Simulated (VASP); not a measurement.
The system is Y3Ge.

```
CELL_PARAMETERS angstrom
-2.26539 2.26539 5.19702
2.26539 -2.26539 5.19702
2.26539 2.26539 -5.19702
ATOMIC_POSITIONS crystal
Y 0.50000 0.50000 0.00000
Y 0.25000 0.75000 0.50000
Y 0.75000 0.25000 0.50000
Ge 0.00000 0.00000 0.00000
```

Base run:

```yaml
Program: VASP 6.6.1
Functional: r2SCAN
Potentials_or_basis: VASP PAW PBE potentials, release 64 (Y_sv, Ge_d)
Cutoff: 520 eV
k_mesh: 5 × 5 × 5
Occupations: fermi-dirac, width 0.05 eV
Spin: no spin polarisation
```

Its results: band gap on the k mesh zero (an odd number of electrons rules out a gap without spin polarisation); pressure -0.4 GPa.

The run is repeated on the same cell with these changes: functional from r2SCAN to LDA; potentials or basis from VASP PAW PBE potentials, release 64 (Y_sv, Ge_d) to VASP PAW LDA potentials, release 64 (Y_sv, Ge_d). What comes out?

Band gap on the k mesh zero (an odd number of electrons rules out a gap without spin polarisation); pressure -4.8 GPa.

Caveats: the PAW data sets were made with another functional, which shifts forces and pressure a little (at least some runs); the cell stands under tension (at least some runs).

Wall times with 4 atoms in the input: LDA single point, 48 s; r2SCAN single point, 6 min. They ran on one MPI rank of Intel Xeon 8481C. Launch command: `mpirun -np 1 vasp_std > vasp.out`. Each time covers all that its run computed. The hosts were shared with other jobs.
